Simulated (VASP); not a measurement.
Write the native input for VASP 6.6.1 that does the following.

```
Task                   : single point
Functional             : PBEsol
Potentials or basis    : VASP PAW PBE potentials, release 64 (Pd)
Cutoff                 : 500 eV
k mesh                 : 11 × 11 × 11
Occupations            : fermi-dirac, width 0.1 eV
Spin                   : no spin polarisation
Dipole correction      : no
Further INCAR settings : ALGO = Normal; EDIFF = 1e-06; NBANDS = 11
```

The structure of Pd lies in POSCAR:

```
Pd
1.0
    0.0000000000      1.9400706961      1.9400706961
    1.9400706961      0.0000000000      1.9400706961
    1.9400706961      1.9400706961      0.0000000000
Pd
1
Direct
    0.0000000000      0.0000000000      0.0000000000
```

One way to write it, as run:

INCAR

```
SYSTEM = Pd
PREC = Accurate ; ENCUT = 500
EDIFF = 1E-6 ; ISMEAR = -1
SIGMA = 0.1 ; LREAL = .False.
LASPH = .True. ; NELM = 120
ALGO = Normal ; ISIF = 2
LWAVE = .False. ; LCHARG = .False.
GGA = PS ; NBANDS = 11
GGA_COMPAT = .False.
```

KPOINTS

```
Automatic mesh
0
Gamma
  11 11 11
  0 0 0
```

Potentials or basis: VASP PAW PBE potentials, release 64 (Pd).

Run with:

```sh
$ cat potpaw_PBE.64/Pd/POTCAR > POTCAR
$ mpirun -np 1 vasp_std > vasp.out
```

Results of the run:

```yaml
Pressure: -0.3 GPa
Band_gap_on_the_k_mesh: zero (bands 5 and 6 overlap by 1.53 eV)
```

Caveat: the PAW data sets were made with another functional, which shifts forces and pressure a little.

It took 8 s on 1 thread of Intel Xeon 8259CL, on a shared host, peak memory 0.13 GiB.
